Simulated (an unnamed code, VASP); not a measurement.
Two plane-wave programs on ZrC

POSCAR

```
ZrC
1.0
    0.0000000000      2.3650000000      2.3650000000
    2.3650000000      0.0000000000      2.3650000000
    2.3650000000      2.3650000000      0.0000000000
Zr C
1 1
Direct
    0.5000000000      0.5000000000      0.5000000000
    0.0000000000      0.0000000000      0.0000000000
```

File INCAR.step1:

```
SYSTEM = ZrC
  PREC = Accurate
  ENCUT = 600
  ISMEAR = -1
  SIGMA = 0.1
  LREAL = .FALSE.
  LASPH = .TRUE.
  NELM = 100
  GGA = PE
  ALGO = Normal
  EDIFF = 1E-4
  LWAVE = .TRUE.
  LCHARG = .FALSE.
```

Contents of INCAR.step2:

```
SYSTEM = ZrC
  PREC = Accurate
  ENCUT = 600
  EDIFF = 1E-6
  ISMEAR = -1
  SIGMA = 0.1
  LREAL = .FALSE.
  LASPH = .TRUE.
  NELM = 100
  ALGO = Normal
  ISIF = 3
  LWAVE = .FALSE.
  LCHARG = .FALSE.
  METAGGA = R2SCAN
  LMIXTAU = .TRUE.
  IBRION = 2
  NSW = 100
  EDIFFG = -0.002
  ISTART = 1
```

The input KPOINTS:

```
Automatic mesh
0
G
  14 14 14
  0 0 0
```

Input for the unnamed code:

```yaml
crystal:
  lattice:
    - [0.0, 2.365, 2.365]
    - [2.365, 0.0, 2.365]
    - [2.365, 2.365, 0.0]
  atoms:
    - { symbol: Zr, position: [0.5, 0.5, 0.5] }
    - { symbol: C, position: [0.0, 0.0, 0.0] }
kpoints:
  mp_grid: { grid: [14, 14, 14] }
scf:
  occupations: { method: fermi_dirac, width: 0.1 }
hamiltonian:
  xc: r2scan
  pseudopotentials: { kind: paw }
relax:
  f_tol: 0.002
  max_steps: 80
  cell: {}
output:
  forces: true
  stress: true
```

Alike in both runs: task relaxation of cell and atoms; functional r2SCAN; k mesh 14 × 14 × 14; occupations fermi-dirac, width 0.1 eV; no spin polarisation.

|  | VASP | unnamed code |
| --- | --- | --- |
| version | VASP 6.6.1 | unnamed code |
| potentials or method | VASP PAW PBE potentials, release 64 (Zr_sv, C) | PAW with the unnamed code's default frozen-core files, scalar-relativistic |
| plane-wave cutoff (eV) | 600 | 500 |
| valence electrons in the cell | 16 | 16 |

|  | VASP | unnamed code | unnamed code less VASP |
| --- | --- | --- | --- |
| relaxed volume (Å³/atom) | 13.08 | 13.08 | -0.005 |
| relaxed length of the cell vector where the two differ most in proportion (Å) | 3.332 | 3.332 | -0.0004 |

VASP's potentials were made for PBE, not for r2SCAN.

Cost of the runs:

|  | unnamed code | VASP |
| --- | --- | --- |
| wall time | 14 s | not given |
| run on | 1 thread | 1 core |
| processor | Arm Neoverse V2 | AMD EPYC 9R45 (Zen 5) |
| launch command | `dft run input.yaml --threads 1 --pin off --max-ram 3072MiB --backend cpu --events-out ev --progress --plain --runs-dir out` | `mpirun -np 1 vasp_std > vasp.out` |

Each time is that of a single run on a host shared with other jobs, which can slow it. The unnamed code's time covers its whole relaxation, of 4 steps. The unnamed code was a development build. These times show the scale of the cost.
